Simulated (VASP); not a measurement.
Wanted: the native input for a VASP 6.6.1 run.

| Quantity | Value |
| --- | --- |
| Task | single point |
| Functional | PBE |
| Potentials or basis | VASP PAW PBE potentials, release 64 (Re) |
| Cutoff | 520 eV |
| k mesh | 12 × 12 × 12 |
| Occupations | fermi-dirac, width 0.08 eV |
| Spin | no spin polarisation |
| Dipole correction | no |
| Further INCAR settings | ALGO = Normal; EDIFF = 1e-06; NBANDS = 10 |

The structure of Re lies in POSCAR:

```
Re
1.0
    2.5280573884      0.0000000000      0.0000000000
    0.0000000000      2.5280573884      0.0000000000
    0.0000000000      0.0000000000      2.5280573884
Re
1
Direct
    0.0000000000      0.0000000000      0.0000000000
```

This cell differs from its parent crystal: volume scaled by 0.9405.

These files were run (other wordings do the same):

INCAR

```
SYSTEM = Re
PREC = Accurate
ENCUT = 520
EDIFF = 1E-6
ISMEAR = -1
SIGMA = 0.08
LREAL = .False.
LASPH = .True.
NELM = 60
ALGO = Normal
ISIF = 2
LWAVE = .False.
LCHARG = .False.
GGA = PE
NBANDS = 10
```

KPOINTS

```
Automatic mesh
0
Gamma
  12 12 12
  0 0 0
```

Potentials or basis: VASP PAW PBE potentials, release 64 (Re).

Command:

```bash
$ cat potpaw_PBE.64/Re/POTCAR > POTCAR
$ mpirun -np 1 vasp_std > vasp.out
```

Results of the run:

```
Pressure : 17.1 GPa
```

Wall time 6.7 s on 1 thread of Intel(R) Xeon(R) Platinum 8488C (Sapphire Rapids) (shared host), peak memory 0.13 GiB.
